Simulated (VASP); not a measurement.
# CsMgBiO3 (R3m) in VASP: a series of runs

The runs below take CsMgBiO3 through single point, with r2SCAN.

Everything below comes from runs of VASP 6.6.1. Logs are shortened: lines on timing, memory, paths and dates and some standing lists are left out, and cuts for length are marked.

## Step 1: The cell of the first run

Symmetry: R3m, No. 160, trigonal system. The conventional cell has a = 6.235 Å, b = 6.235 Å, c = 10.449 Å, α = 90.00°, β = 90.00°, γ = 120.00°. Bi (site symmetry 3m) has 3 O at 2.06 Å within 2.7 Å. Cs (site symmetry 3m) has 9 O at 3.21 to 3.24 Å and 4 Bi at 3.61 to 3.78 Å and 4 Mg at 3.62 to 3.86 Å within 4.2 Å. Within 2.5 Å of Mg (site symmetry 3m) lie 3 O at 1.88 Å. O (site symmetry m) has 1 Mg at 1.88 Å and 1 Bi at 2.06 Å within 2.5 Å.

## Step 2: Single point, r2SCAN

Contents of POSCAR:

```
CsMgBiO3
1.0
    3.1176745776      1.7999902566      3.4830071822
   -3.1176745776      1.7999902566      3.4830071822
    0.0000000000     -3.5999805133      3.4830071822
Bi Cs Mg O
1 1 1 3
Direct
    0.5586059189      0.5586059189      0.5586059189
    0.9205151708      0.9205151708      0.9205151708
    0.2896473430      0.2896473430      0.2896473430
    0.9867425659      0.4971417407      0.4971417407
    0.4971417407      0.4971417407      0.9867425659
    0.4971417407      0.9867425659      0.4971417407
```

Contents of INCAR.step1:

```
SYSTEM = CsMgBiO3
ALGO = Normal
EDIFF = 1E-5
ENCUT = 920
GGA = PE
GGA_COMPAT = .FALSE.
ISMEAR = -1
LASPH = .TRUE.
LCHARG = .FALSE.
LREAL = .FALSE.
LWAVE = .TRUE.
NBANDS = 35
NELM = 120
PREC = Accurate
SIGMA = 0.05
```

Contents of INCAR.step2:

```
SYSTEM = CsMgBiO3
ALGO = Normal
EDIFF = 1E-6
ENCUT = 920
GGA_COMPAT = .FALSE.
ISIF = 2
ISMEAR = -1
ISTART = 1
LASPH = .TRUE.
LCHARG = .TRUE.
LELF = .TRUE.
LMIXTAU = .TRUE.
LREAL = .FALSE.
LVHAR = .TRUE.
LWAVE = .FALSE.
METAGGA = R2SCAN
NBANDS = 35
NELM = 120
PREC = Accurate
SIGMA = 0.05
```

Contents of KPOINTS:

```
k-points
0
G
  6 6 6
  0 0 0
```

Potentials or basis: VASP PAW PBE potentials, release 64 (Bi_d, Cs_sv, Mg_sv, O).

Launch:

```bash
$ cat potpaw_PBE.64/Bi_d/POTCAR potpaw_PBE.64/Cs_sv/POTCAR potpaw_PBE.64/Mg_sv/POTCAR potpaw_PBE.64/O/POTCAR > POTCAR
$ cp INCAR.step1 INCAR
$ mpirun -np 1 vasp_std > vasp.out
$ cp INCAR.step2 INCAR
$ mpirun -np 1 vasp_std > vasp.out
```

OUTCAR:

```text
SYSTEM = CsMgBiO3
   EDIFF = 1E-6
   ENCUT = 920
   ISIF = 2
   ISMEAR = -1
   ISTART = 1
   LASPH = .TRUE.
   LREAL = .FALSE.
   METAGGA = R2SCAN
   NELM = 120
   PREC = Accurate

 ion  position               nearest neighbor table
   1  0.559  0.559  0.559-   4 2.06   6 2.06   5 2.06   3 2.81
   2  0.921  0.921  0.921-
   3  0.290  0.290  0.290-   4 1.88   6 1.88   5 1.88   1 2.81
   4  0.987  0.497  0.497-   3 1.88   1 2.06
   5  0.497  0.497  0.987-   3 1.88   1 2.06
   6  0.497  0.987  0.497-   3 1.88   1 2.06

  LATTYP: Found a trigonal (rhomboedric) cell.
 ALAT       =     5.0091115706
 COS(alpha) =     0.2252347225

  Lattice vectors:

 A1 = (   3.1176745776,   1.7999902566,   3.4830071822)
 A2 = (  -3.1176745776,   1.7999902566,   3.4830071822)
 A3 = (   0.0000000000,  -3.5999805133,   3.4830071822)

Analysis of symmetry for initial positions (statically):
=====================================================================
 Subroutine PRICEL returns:
 Original cell was already a primitive cell.

 Routine SETGRP: Setting up the symmetry group for a
 trigonal (rhombohedral) supercell.

 Subroutine GETGRP returns: Found  6 space group operations
 (whereof  6 operations were pure point group operations)
 out of a pool of 12 trial point group operations.

The static configuration has the point symmetry C_3v.

Analysis of symmetry for dynamics (positions and initial velocities):
=====================================================================
 Subroutine PRICEL returns:
 Original cell was already a primitive cell.

 Routine SETGRP: Setting up the symmetry group for a
 trigonal (rhombohedral) supercell.

 Subroutine GETGRP returns: Found  6 space group operations
 (whereof  6 operations were pure point group operations)
 out of a pool of 12 trial point group operations.

The dynamic configuration has the point symmetry C_3v.

 Subroutine INISYM returns: Found  6 space group operations
 (whereof  6 operations are pure point group operations),
 and found     1 'primitive' translations

----------------------------------------------------------------------------------------

                                     Primitive cell

  volume of cell :     117.2753

  direct lattice vectors                    reciprocal lattice vectors
     3.117674578  1.799990257  3.483007182     0.160375943  0.092593094  0.095702741
    -3.117674578  1.799990257  3.483007182    -0.160375943  0.092593094  0.095702741
     0.000000000 -3.599980513  3.483007182     0.000000000 -0.185186188  0.095702741

  length of vectors
     5.009111571  5.009111571  5.009111571     0.208453685  0.208453685  0.208453685

  position of ions in fractional coordinates (direct lattice)
     0.558605919  0.558605919  0.558605919
     0.920515171  0.920515171  0.920515171
     0.289647343  0.289647343  0.289647343
     0.986742566  0.497141741  0.497141741
     0.497141741  0.497141741  0.986742566
     0.497141741  0.986742566  0.497141741

  ion indices of the primitive-cell ions
   primitive index   ion index
                 1           1
                 2           2
                 3           3
                 4           4
                 5           5
                 6           6

----------------------------------------------------------------------------------------

 KPOINTS: k-points

Automatic generation of k-mesh.
 Grid dimensions read from file:
 generate k-points for:    6    6    6

 Generating k-lattice:

  Cartesian coordinates                     Fractional coordinates (reciprocal lattice)
     0.026729324  0.015432182  0.015950457     0.166666667  0.000000000  0.000000000
    -0.026729324  0.015432182  0.015950457     0.000000000  0.166666667  0.000000000
     0.000000000 -0.030864365  0.015950457     0.000000000  0.000000000  0.166666667

  Length of vectors
     0.034742281  0.034742281  0.034742281

  Shift w.r.t. Gamma in fractional coordinates (k-lattice)
     0.000000000  0.000000000  0.000000000

 Subroutine IBZKPT returns following result:
 ===========================================

 Found     32 irreducible k-points:

 Following reciprocal coordinates:
            Coordinates               Weight
  0.000000  0.000000  0.000000      1.000000
  0.166667  0.000000 -0.000000      6.000000
  0.333333  0.000000  0.000000      6.000000
  0.500000  0.000000  0.000000      3.000000
  0.166667  0.166667 -0.000000      6.000000
  0.333333  0.166667  0.000000     12.000000
[... 16 lines left out ...]
  0.500000  0.500000  0.166667      6.000000
 -0.333333  0.500000  0.166667     12.000000
 [... further k-points ...]
   k-points           NKPTS =     32   k-points in BZ     NKDIM =     32   number of bands    NBANDS=     35
   number of dos      NEDOS =    301   number of ions     NIONS =      6
   total plane-waves  NPLWV = 125000
   dimension x,y,z NGX =    50 NGY =   50 NGZ =   50
   dimension x,y,z NGXF=   100 NGYF=  100 NGZF=  100
   ions per type =               1   1   1   3
   NGX,Y,Z   is equivalent  to a cutoff of  16.59, 16.59, 16.59 a.u.
   NGXF,Y,Z  is equivalent  to a cutoff of  33.19, 33.19, 33.19 a.u.
 SYSTEM =  CsMgBiO3
   PREC   = accura    normal or accurate (medium, high low for compatibility)
   ISTART =      1    job   : 0-new  1-cont  2-samecut
   ICHARG =      0    charge: 1-file 2-atom 10-const
   ISPIN  =      1    spin polarized calculation?
   LNONCOLLINEAR =      F non collinear calculations
   LSORBIT =      F    spin-orbit coupling
   LASPH  =      T    aspherical Exc in radial PAW
   ENCUT  =  920.0 eV  67.62 Ry    8.22 a.u.  12.39 12.39 12.39*2*pi/ulx,y,z
   NELM   =    120;   NELMIN=  2; NELMDL=  0     # of ELM steps
   EDIFF  = 0.1E-05   stopping-criterion for ELM
   LREAL  =      F    real-space projection
   EDIFFG = 0.1E-04   stopping-criterion for IOM
   NSW    =      0    number of steps for IOM
   IBRION =     -1    ionic relax: 0-MD 1-quasi-New 2-CG
   NFREE  =      0    steps in history (QN), initial steepest desc. (CG)
   ISIF   =      2    stress and relaxation
   ISYM   =      2    0-nonsym 1-usesym 2-fastsym
   POTIM  = 0.5000    time-step for ionic-motion
   TEBEG  =    0.0;   TEEND  =   0.0 temperature during run
   PSTRESS=    0.0 pullay stress
   NELECT =      52.0000    total number of electrons
   NUPDOWN=      -1.0000    fix difference up-down
   EMIN   =  10.00;   EMAX   =-10.00  energy-range for DOS
   EFERMI =   0.00;   METHOD = LEGACY
   ISMEAR =    -1;   SIGMA  =   0.05  broadening in eV -4-tet -1-fermi 0-gaus
   EFERMI_NEDOS =   21; number of points for ismear=-14 and -15
   IALGO  =     38    algorithm
   IMIX   =      4    mixing-type and parameters
     AMIX     =   0.40;   BMIX     =  1.00
     AMIX_MAG =   1.60;   BMIX_MAG =  1.00
  volume/ion in A,a.u.               =      19.55       131.90
  Fermi-wavevector in a.u.,A,eV,Ry     =   1.248362  2.359061 21.203413  1.558407
  Thomas-Fermi vector in A             =   2.382452
   LORBIT       =      0    0 simple, 1 ext, 2 COOP (PROOUT), +10 PAW based schemes
   METAGGA = R2SCAN    functional components
   LHFCALC =     F    Hartree Fock is set to
   AEXX    =    0.0000 exact exchange contribution
   IVDW    =     0    specifies the selected vdW correction
   LEPSILON=     F    determine dielectric tensor
   LRPA    =     F    only Hartree local field effects (RPA)
 non-spin polarized calculation
  energy-cutoff  :      920.00
  volume of cell :      117.28
 maximum number of plane-waves:      7469
 NGX is ok and might be reduce to    50

 number of electron      52.0000010 magnetization

 Free energy of the ion-electron system (eV)
  ---------------------------------------------------
  ext. energy  EPLUGINS =         0.00000000
  ---------------------------------------------------
  free energy    TOTEN  =      -115.58360018 eV

  energy without entropy =     -115.58360018  energy(sigma->0) =     -115.58360018

 E-fermi :   4.4524     XC(G=0):  -9.7882

 val. band max:        3.2513285707   @ k =   0.5000   0.5000   0.5000
 cond. band min:       5.7352190362   @ k =   0.0000   0.0000   0.0000
 fundamental gap:      2.4838904656
 Fermi energy:         4.4523834969

 k-point     1 :       0.0000    0.0000    0.0000
  band No.  band energies     occupation
      1     -73.9434      2.00000
      2     -39.2120      2.00000
      3     -39.0032      2.00000
      4     -39.0032      2.00000
      5     -20.2598      2.00000
      6     -20.2598      2.00000
[... 27 lines left out ...]
     34      11.1121      0.00000
     35      11.1121      0.00000

 k-point     2 :       0.1667    0.0000   -0.0000
  band No.  band energies     occupation
      1     -73.9434      2.00000
      2     -39.2120      2.00000
      3     -39.0032      2.00000
      4     -39.0032      2.00000
      5     -20.2597      2.00000
      6     -20.2534      2.00000
[... 27 lines left out ...]
     34      11.3154      0.00000
     35      11.4899      0.00000

 k-point     3 :       0.3333    0.0000    0.0000
  band No.  band energies     occupation
      1     -73.9434      2.00000
      2     -39.2120      2.00000
      3     -39.0032      2.00000
      4     -39.0032      2.00000
      5     -20.2595      2.00000
      6     -20.2406      2.00000
[... 27 lines left out ...]
     34      11.6700      0.00000
     35      11.8346      0.00000
[... 723 lines left out ...]
 k-point    23 :       0.5000    0.5000    0.1667
  band No.  band energies     occupation
      1     -73.9434      2.00000
      2     -39.2120      2.00000
      3     -39.0032      2.00000
      4     -39.0032      2.00000
      5     -20.2403      2.00000
      6     -20.2142      2.00000
[... 27 lines left out ...]
     34      11.2788      0.00000
     35      11.8961      0.00000

 k-point    24 :      -0.3333    0.5000    0.1667
  band No.  band energies     occupation
      1     -73.9434      2.00000
      2     -39.2120      2.00000
      3     -39.0032      2.00000
      4     -39.0032      2.00000
      5     -20.2432      2.00000
      6     -20.2200      2.00000
[... 27 lines left out ...]
     34      11.1151      0.00000
     35      11.8594      0.00000

 [... further k-points ...]

------------------------ aborting loop because EDIFF is reached ----------------------------------------

  FORCE on cell =-STRESS in cart. coord.  units (eV):
  Direction    XX          YY          ZZ          XY          YZ          ZX
  --------------------------------------------------------------------------------------
  -------------------------------------------------------------------------------------
  Total        4.1221095      4.1221095      3.8710419      0.0000000     -0.0000000     -0.0000000
  in kB       56.3149296     56.3149296     52.8849257      0.0000000     -0.0000000     -0.0000000
  external PRESSURE =      55.1715949 kB  Pullay stress =       0.0000000 kB

 VOLUME and BASIS-vectors are now :
 -----------------------------------------------------------------------------
  energy-cutoff  :      920.00
  volume of cell :      117.28
      direct lattice vectors                 reciprocal lattice vectors
     3.117674578  1.799990257  3.483007182     0.160375943  0.092593094  0.095702741
    -3.117674578  1.799990257  3.483007182    -0.160375943  0.092593094  0.095702741
     0.000000000 -3.599980513  3.483007182     0.000000000 -0.185186188  0.095702741

 POSITION                                       TOTAL-FORCE (eV/Angst)
 -----------------------------------------------------------------------------------
      0.00000     -0.00000      5.83689         0.000000      0.000000     -0.170055
      0.00000     -0.00000      9.61848         0.000000     -0.000000      0.003290
      0.00000     -0.00000      3.02653         0.000000      0.000000     -0.024061
      1.52642      0.88128      6.89993         0.039734      0.022940      0.063609
      0.00000     -1.76255      6.89993         0.000000     -0.045881      0.063609
     -1.52642      0.88128      6.89993        -0.039734      0.022940      0.063609
 -----------------------------------------------------------------------------------
    total drift:                               -0.000000     -0.000000     -0.003177

  FREE ENERGIE OF THE ION-ELECTRON SYSTEM (eV)
  ---------------------------------------------------
  free  energy   TOTEN  =      -115.5836001829 eV

  energy  without entropy=     -115.5836001829  energy(sigma->0) =     -115.58360018
```

Run time: 9.8 min. Hardware: 1 thread of Intel Xeon 6975P-C (Granite Rapids), shared host; peak memory 0.58 GiB.

What came out:

```
Free energy            : -115.5836 eV
Pressure               : 5.5 GPa
Largest force          : 0.170 eV/Å
Band gap on the k mesh : 2.48 eV (least direct gap 2.53 eV)
```

Forces in eV/Å, atoms in the order of the input:
```
Bi   0.000  0.000 -0.170
Cs   0.000  0.000  0.003
Mg   0.000  0.000 -0.024
O    0.040  0.023  0.064
O    0.000 -0.046  0.064
O   -0.040  0.023  0.064
```

Levels at points of the mesh, in eV from the valence-band top:
| k point | band 24 | band 25 | band 26 | band 27 | band 28 | band 29 |
| --- | --- | --- | --- | --- | --- | --- |
| (0.00, 0.00, 0.00) | -2.17 | -2.17 | -1.87 | 2.48 | 4.50 | 4.50 |
| (0.50, 0.00, 0.00) | -2.27 | -2.20 | -1.59 | 2.90 | 4.48 | 5.01 |
| (0.50, 0.50, 0.00) | -2.26 | -2.07 | -0.75 | 3.08 | 3.67 | 4.16 |
| (0.50, 0.50, 0.50) | -2.15 | -1.74 | 0.00 | 2.53 | 2.53 | 2.84 |

Caveat: the cell stands under pressure; the PAW data sets were made with another functional, which shifts forces and pressure a little; spin-orbit coupling is left out, which moves the levels of the heavy elements. A k mesh can miss the band edges.

## Step 3: Single point, r2SCAN

This run uses another cell than the first one, of 23.41 Å³/atom.

Contents of POSCAR:

```
CsMgBiO3
1.0
    3.1824692970      1.8373995053      4.0041934164
   -3.1824692970      1.8373995053      4.0041934164
    0.0000000000     -3.6747990107      4.0041934164
Bi Cs Mg O
1 1 1 3
Direct
    0.5716558079      0.5716558079      0.5716558079
    0.8936620321      0.8936620321      0.8936620321
    0.3169409491      0.3169409491      0.3169409491
    0.9790321390      0.4942517759      0.4942517759
    0.4942517759      0.4942517759      0.9790321390
    0.4942517759      0.9790321390      0.4942517759
```

Contents of INCAR.step1:

```
SYSTEM = CsMgBiO3
  PREC = Accurate
  ENCUT = 920
  ISMEAR = -1
  SIGMA = 0.05
  LREAL = .FALSE.
  LASPH = .TRUE.
  NELM = 120
  NBANDS = 35
  GGA = PE
  ALGO = Normal
  EDIFF = 1E-5
  LWAVE = .TRUE.
  LCHARG = .FALSE.
  GGA_COMPAT = .FALSE.
```

Contents of INCAR.step2:

```
SYSTEM = CsMgBiO3
  PREC = Accurate
  ENCUT = 920
  EDIFF = 1E-6
  ISMEAR = -1
  SIGMA = 0.05
  LREAL = .FALSE.
  LASPH = .TRUE.
  NELM = 120
  ALGO = Normal
  ISIF = 2
  LWAVE = .FALSE.
  LCHARG = .FALSE.
  METAGGA = R2SCAN
  LMIXTAU = .TRUE.
  NBANDS = 35
  ISTART = 1
  GGA_COMPAT = .FALSE.
```

Contents of KPOINTS:

```
regular mesh
0
G
  6 6 6
  0 0 0
```

Potentials or basis: VASP PAW PBE potentials, release 64 (Bi_d, Cs_sv, Mg_sv, O).

Launch:

```bash
$ cat potpaw_PBE.64/Bi_d/POTCAR potpaw_PBE.64/Cs_sv/POTCAR potpaw_PBE.64/Mg_sv/POTCAR potpaw_PBE.64/O/POTCAR > POTCAR
$ cp INCAR.step1 INCAR
$ mpirun -np 1 vasp_std > vasp.out
$ cp INCAR.step2 INCAR
$ mpirun -np 1 vasp_std > vasp.out
```

Wall time 11 min (1 thread of Intel Xeon 6975P-C (Granite Rapids), shared host); peak memory 0.68 GiB.

The run converged. Its results:

```
Free energy            : -115.9123 eV
Pressure               : 0.4 GPa
Largest force          : 0.157 eV/Å
Band gap on the k mesh : 3.37 eV (least direct gap 3.50 eV)
```

Forces on the atoms (eV/Å):
```
Bi   0.000  0.000 -0.157
Cs   0.000  0.000  0.005
Mg   0.000  0.000 -0.009
O    0.049  0.028  0.054
O    0.000 -0.057  0.054
O   -0.049  0.028  0.054
```

Stress tensor (GPa, compression positive):
```
0.44 0.00 0.00
0.00 0.44 0.00
0.00 0.00 0.18
```

Levels at points of the mesh, in eV from the valence-band top:
| k point | band 24 | band 25 | band 26 | band 27 | band 28 | band 29 |
| --- | --- | --- | --- | --- | --- | --- |
| (0.00, 0.00, 0.00) | -1.28 | -1.28 | -0.84 | 3.83 | 5.26 | 5.26 |
| (0.50, 0.00, 0.00) | -1.37 | -1.15 | -0.87 | 3.77 | 5.25 | 5.62 |
| (0.50, 0.50, 0.00) | -1.36 | -1.08 | -0.37 | 3.64 | 4.37 | 4.92 |
| (0.50, 0.50, 0.50) | -1.26 | -0.79 | 0.00 | 3.54 | 3.54 | 3.56 |

Caveat: the PAW data sets were made with another functional, which shifts forces and pressure a little; spin-orbit coupling is left out, which moves the levels of the heavy elements.
